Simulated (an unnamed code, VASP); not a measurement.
**Two plane-wave programs on Sr**

```
Sr
1.0
     4.02047    0.00000    0.00000
    -2.01024    3.48183    0.00000
     0.00000    0.00000    6.44320
Sr
2
Direct
  0.33333 0.66667 0.25000
  0.66667 0.33333 0.75000
```

Alike in both runs: task relaxation of cell and atoms; functional PBE; k mesh 12 × 12 × 8; occupations gaussian, width 0.1 eV; no spin polarisation.

|  | VASP | unnamed code |
| --- | --- | --- |
| version | VASP 6.6.1 | unnamed code |
| potentials or method | VASP PAW PBE potentials, release 64 (Sr_sv) | scalar-relativistic, plane waves, PAW |
| plane-wave cutoff (eV) | 600 | 420 |
| valence electrons in the cell | 20 | 20 |

|  | VASP | unnamed code | unnamed code less VASP |
| --- | --- | --- | --- |
| gap on the k mesh at the Fermi level, each at its own relaxed structure (eV) | none | none | - |
| relaxed volume (Å³/atom) | 55.28 | 55.16 | -0.117 |
| relaxed length of the cell vector where the two differ most in proportion (Å) | 7.002 | 6.986 | -0.0153 |

A gap of «none» marks a metal or a gap that the smearing closes.

Noted on VASP's run: the volume moved by over 15 %.

Time and hardware:

- unnamed code: 67 s of wall time on 1 thread (processor not recorded), started by `dft run input.yaml --threads 1 --pin off --max-ram 1331MiB --backend cpu --events-out ev --progress --plain --runs-dir out`.

Each time is that of a single run on a shared host, so it is rough. The unnamed code's time covers its whole relaxation, of 5 steps. The unnamed code was a development build. These times show the scale of the cost.
